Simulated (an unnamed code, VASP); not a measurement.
# Two plane-wave programs on CdSe3S

```
Cd Se S
1.0
     4.94818    0.00000    0.00000
     0.00000    4.94818    0.00000
     0.00000    0.00000    5.71624
Cd Se S
1 3 1
Direct
  0.00000 0.00000 0.56845
  0.00000 0.50000 0.31820
  0.00000 0.00000 0.01989
  0.50000 0.00000 0.31820
  0.50000 0.50000 0.21377
```

Change from the starting cell: species swapped into the RbSeBr3 type (P4mm, No. 99).

Alike in both runs: task relaxation of cell and atoms; functional PBE; k mesh 8 × 8 × 8; occupations gaussian, width 0.1 eV; no spin polarisation.

```csv
,VASP,unnamed code
version,VASP 6.6.1,unnamed code
potentials or method,"VASP PAW PBE potentials, release 64 (Cd, Se, S)","scalar-relativistic, plane waves, PAW"
plane-wave cutoff (eV),600,420
valence electrons in the cell,36,74
```

|  | VASP | unnamed code | unnamed code less VASP |
| --- | --- | --- | --- |
| gap on the k mesh at the Fermi level, each at its own relaxed structure (eV) | none | none | - |
| relaxed volume (Å³/atom) | 28.44 | 28.39 | -0.055 |
| relaxed length of the cell vector where the two differ most in proportion (Å) | 5.849 | 5.830 | -0.0183 |

A gap of «none» marks a metal or a gap that the smearing closes. VASP's potentials hold 36 valence electrons a cell and the unnamed code's 74, so a difference there can come from the potentials and not from the codes.

Run times:

|  | VASP | unnamed code |
| --- | --- | --- |
| wall time | not given | 264 s |
| run on | 1 core | 1 thread |
| processor | Intel Xeon 8259CL | Intel Xeon Platinum 8259CL (Skylake/Cascade Lake) |
| launch command | `mpirun -np 1 vasp_std > vasp.out` | `dft run input.yaml --threads 1 --pin off --max-ram 2560MiB --backend cpu --events-out ev --progress --plain --runs-dir out` |

Each run was timed once on a host shared with other jobs, which can slow it. The unnamed code's time covers its whole relaxation, of 6 steps. The unnamed code was a development build.
